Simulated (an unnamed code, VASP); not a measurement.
# Al: VASP beside the unnamed code

```
Al
1.0
    -1.55147    1.55147    1.55147
     1.55147   -1.55147    1.55147
     1.55147    1.55147   -1.55147
Al
1
Direct
  0.00000 0.00000 0.00000
```

Alike in both runs: task single point; functional LDA; k mesh 16 × 16 × 16; occupations fermi-dirac, width 0.1 eV; no spin polarisation.

|  | VASP | unnamed code |
| --- | --- | --- |
| version | VASP 6.6.1 | unnamed code |
| potentials or method | VASP PAW LDA potentials, release 64 (Al), cutoff 520 eV | plane waves (420 eV) with PAW, scalar-relativistic |
| valence electrons in the cell | 3 | 3 |

VASP gave:

| Property | Result |
| --- | --- |
| pressure (GPa) | 7.3 |

Task: Estimate the unnamed code's values.

Result: Pressure (GPa): 7.2.

LDA's correlation is that of Perdew and Zunger in VASP and of Perdew and Wang (1992) in the unnamed code.

Cost of the runs:

- unnamed code: 0.6 s of wall time on 2 threads of an Arm Neoverse V2.

Each run was timed once on a shared host, so it is rough. A time includes anything else that the run computed. The unnamed code was a development build.
